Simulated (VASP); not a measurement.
Set up this calculation in VASP 6.6.1, as the native input.

```yaml
Task: single point
Functional: PBE
Dispersion: D3(BJ)
Potentials_or_basis: VASP PAW PBE potentials, release 64 (P, As)
Cutoff: 400 eV
k_mesh: 9 × 9 × 1
Occupations: gaussian, width 0.02 eV
Spin: no spin polarisation
Dipole_correction: yes
Further_INCAR_settings: ALGO = Normal; EDIFF = 1e-06; NBANDS = 12; NELMDL = -8
```

The structure of AsP lies in POSCAR:

```
AsP
1.0
    3.2570000000      0.0000000000      0.0000000000
   -1.6285000000      2.8206447401      0.0000000000
    0.0000000000      0.0000000000     28.0000000000
P As
1 1
Direct
    0.3333333333      0.6666666667      0.5101250000
    0.6666666667      0.3333333333      0.4898750000
```

The input as run:

INCAR

```
SYSTEM = AsP
  PREC = Accurate
  ENCUT = 400
  EDIFF = 1E-6
  ISMEAR = 0
  SIGMA = 0.02
  LREAL = .False.
  LASPH = .True.
  NELM = 120
  ALGO = Normal
  ISIF = 2
  LWAVE = .False.
  LCHARG = .False.
  LDIPOL = .True.
  IDIPOL = 3
  DIPOL = 0.5 0.5 0.500
  GGA = PE
  IVDW = 12
  NBANDS = 12
  GGA_COMPAT = .False.
  NELMDL = -8
```

KPOINTS

```
Automatic mesh
0
Gamma
  9 9 1
  0 0 0
```

Potentials or basis: VASP PAW PBE potentials, release 64 (P, As).

Launch:

```console
$ cat potpaw_PBE.64/P/POTCAR potpaw_PBE.64/As/POTCAR > POTCAR
$ mpirun -np 1 vasp_std > vasp.out
```

Results of the run:

The largest force is 7.750 eV/Å. The band gap on the k mesh is zero (bands 5 and 6 overlap by 1.61 eV). The dispersion energy per atom is -0.243 eV.

Wall time 96 s on 1 thread of Intel Xeon 8259CL (shared host), peak memory 0.31 GiB.
